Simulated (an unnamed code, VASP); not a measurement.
## ZnGeP2: VASP beside the unnamed code

Contents of POSCAR:

```
ZnGeP2
1.0
   -2.7233405848      2.7233405848      5.3655858440
    2.7233405848     -2.7233405848      5.3655858440
    2.7233405848      2.7233405848     -5.3655858440
Zn Ge P
2 2 4
Direct
    0.7500000000      0.2500000000      0.5000000000
    0.0000000000      0.0000000000      0.0000000000
    0.2500000000      0.7500000000      0.5000000000
    0.5000000000      0.5000000000      0.0000000000
    0.1292100357      0.6250000000      0.0042100357
    0.8750000000      0.8707899643      0.4957899643
    0.3750000000      0.3792100357      0.5042100357
    0.6207899643      0.1250000000      0.9957899643
```

File INCAR.step1:

```
SYSTEM = ZnGeP2
ALGO = Normal
EDIFF = 1E-5
ENCUT = 550
GGA = PE
GGA_COMPAT = .FALSE.
ISMEAR = 0
LASPH = .TRUE.
LCHARG = .FALSE.
LREAL = .FALSE.
LWAVE = .TRUE.
NBANDS = 46
NELM = 120
PREC = Accurate
SIGMA = 0.01
```

INCAR.step2

```
SYSTEM = ZnGeP2
ALGO = Normal
EDIFF = 1E-6
ENCUT = 550
GGA_COMPAT = .FALSE.
ISIF = 2
ISMEAR = 0
ISTART = 1
LASPH = .TRUE.
LCHARG = .FALSE.
LMIXTAU = .TRUE.
LREAL = .FALSE.
LWAVE = .FALSE.
METAGGA = R2SCAN
NBANDS = 46
NELM = 120
PREC = Accurate
SIGMA = 0.01
```

File KPOINTS:

```
k-points
0
G
  6 6 6
  0 0 0
```

Input for the unnamed code:

```yaml
crystal:
  lattice:
    - [-2.7233405848, 2.7233405848, 5.365585844]
    - [2.7233405848, -2.7233405848, 5.365585844]
    - [2.7233405848, 2.7233405848, -5.365585844]
  atoms:
    - { symbol: Zn, position: [0.75, 0.25, 0.5] }
    - { symbol: Zn, position: [0.0, 0.0, 0.0] }
    - { symbol: Ge, position: [0.25, 0.75, 0.5] }
    - { symbol: Ge, position: [0.5, 0.5, 0.0] }
    - { symbol: P, position: [0.1292100357, 0.625, 0.0042100357] }
    - { symbol: P, position: [0.875, 0.8707899643, 0.4957899643] }
    - { symbol: P, position: [0.375, 0.3792100357, 0.5042100357] }
    - { symbol: P, position: [0.6207899643, 0.125, 0.9957899643] }
kpoints:
  mp_grid: { grid: [6, 6, 6] }
  band_path:
    path:
      - [0.0, 0.0, 0.0]
      - [0.0, 0.0, 0.5]
      - [0.25, 0.25, 0.25]
      - [0.0, 0.5, 0.0]
      - [0.5, 0.5, -0.5]
      - [0.3144035238, 0.6855964762, -0.3144035238]
      - [-0.3144035238, 0.3144035238, 0.3144035238]
      - [-0.1288070476, 0.1288070476, 0.5]
      - [0.5, 0.5, -0.1288070476]
      - [0.432292, -0.4375, 0.4375]
    npoints: 1
hamiltonian:
  xc: r2scan
scf:
  occupations: { method: fixed }
  n_extra_bands: 6
output:
  forces: true
  stress: true
  eigenvalues: true
```

Alike in both runs: task single point; functional r2SCAN; k mesh 6 × 6 × 6; no spin polarisation.

|  | VASP | unnamed code |
| --- | --- | --- |
| version | VASP 6.6.1 | unnamed code |
| potentials or method | VASP PAW PBE potentials, release 64 (Zn, Ge_d, P) | plane waves, PAW |
| plane-wave cutoff (eV) | 550 | 500 |
| occupations | gaussian, width 0.01 eV | fixed |
| valence electrons in the cell | 72 | 72 |

The unnamed code gave:

* gap on the k mesh at the Fermi level (eV): 1.49
* pressure (GPa): 0.0
* rms of the force components (eV/Å): 0.000

**Question.** Estimate VASP's values.

**Answer.** gap on the k mesh at the Fermi level (eV): 1.50; pressure (GPa): -0.1; rms of the force components (eV/Å): 0.005.

VASP's potentials were made for PBE, not for r2SCAN. Atom by atom the forces differ by 0.005 eV/Å (rms over components).

Time and hardware:

- unnamed code: 18 s of wall time on 2 threads of an AMD EPYC 7R13 (Zen 3), started by `dft run input.yaml --threads 2 --pin off --max-ram 20275MiB --backend cpu --events-out ev --progress --plain --runs-dir out`.

Each time is that of a single run on a host shared with other jobs, which can slow it. A time includes anything else that the run computed. The unnamed code was a development build. These times show the scale of the cost.
